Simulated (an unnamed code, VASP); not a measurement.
One calculation of HgTe, two programs

```
Hg Te
1.0
     4.65544    0.00000    0.00000
    -2.32772    4.03173    0.00000
     0.00000    0.00000   10.42319
Hg Te
3 3
Direct
  0.31614 0.31614 0.00000
  0.00000 0.68386 0.66667
  0.68386 0.00000 0.33333
  0.48557 0.48557 0.50000
  0.00000 0.51443 0.16667
  0.51443 0.00000 0.83333
```

Alike in both runs: task relaxation of cell and atoms; functional r2SCAN; k mesh 6 × 6 × 4; occupations gaussian, width 0.02 eV; no spin polarisation.

|  | VASP | unnamed code |
| --- | --- | --- |
| version | VASP 6.6.1 | unnamed code |
| potentials or method | VASP PAW PBE potentials, release 64 (Hg, Te), cutoff 600 eV | scalar-relativistic, plane waves, PAW |
| valence electrons in the cell | 54 | 108 |

```tsv
	VASP	unnamed code	unnamed code less VASP
gap on the k mesh at the Fermi level, each at its own relaxed structure (eV)	0.85	0.96	+0.106
relaxed volume (Å³/atom)	32.63	32.77	+0.146
relaxed cell length with the largest relative difference (Å)	4.665	4.676	+0.0111
```

VASP's potentials were made for PBE, not for r2SCAN. VASP's potentials hold 54 valence electrons a cell and the unnamed code's 108, so a difference there can come from the potentials and not from the codes.

Spin-orbit coupling is off throughout.

Cost of the runs:

- unnamed code: 6.1 min of wall time on 1 thread of a virtual AMD Turin (Zen 5), started by `dft run input.yaml --threads 1 --pin off --max-ram 2560MiB --backend cpu --events-out ev --progress --plain --runs-dir out`.

Each time is that of a single run on a host shared with other jobs, which can slow it. The unnamed code's time covers its whole relaxation, of 7 steps. The unnamed code was a development build.
